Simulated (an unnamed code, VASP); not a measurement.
## One calculation of Ga3BAs2, two programs

```xyz
6
Lattice="-1.8548 3.6495 3.9943 1.8548 -3.6495 3.9943 1.8548 3.6495 -3.9943" Properties=species:S:1:pos:R:3 pbc="T T T"
Ga    0.0000    3.6495    2.1208
Ga    1.8548    0.0000    1.8735
Ga    0.0000    0.0000    0.0000
B     0.0000    3.6495    0.0000
As    0.0000    1.6123    3.9943
As    1.8548    2.0372    0.0000
```

Alike in both runs: functional PBE; k mesh 6 × 6 × 6; occupations gaussian, width 0.1 eV; no spin polarisation.

The unnamed code relaxed the structure, and its values are those at the end. VASP's run is a single point on that final structure, the one shown.

```csv
,VASP,unnamed code
version,VASP 6.6.1,unnamed code
potentials or method,"VASP PAW PBE potentials, release 64 (Ga_d, B, As)","scalar-relativistic, plane waves, PAW"
plane-wave cutoff (eV),520,420
valence electrons in the cell,52,72
```

The unnamed code gave:

```
gap on the k mesh at the Fermi level (eV) : none
pressure (GPa)                            : 0.3
rms of the force components (eV/Å)        : 0.006
```

**Question.** Estimate VASP's values.

**Answer.** gap on the k mesh at the Fermi level (eV): none; pressure (GPa): 0.4; rms of the force components (eV/Å): 0.007.

A gap of «none» marks a metal or a gap that the smearing closes. VASP's potentials hold 52 valence electrons a cell and the unnamed code's 72, so a difference there can come from the potentials and not from the codes.

Cost of the runs:

|  | unnamed code | VASP |
| --- | --- | --- |
| wall time | 69 s | not given |
| run on | 1 thread | 1 core |
| processor | Intel Xeon at 2.7 GHz | AMD EPYC 9R45 (Zen 5) |
| launch command | `dft run input.yaml --threads 1 --pin off --max-ram 2560MiB --backend cpu --events-out ev --progress --plain --runs-dir out` | `mpirun -np 1 vasp_std > vasp.out` |

Each time is that of a single run on a host shared with other jobs, which can slow it. The unnamed code's time covers its whole relaxation, of 5 steps. The unnamed code was a development build. These times show the scale of the cost.
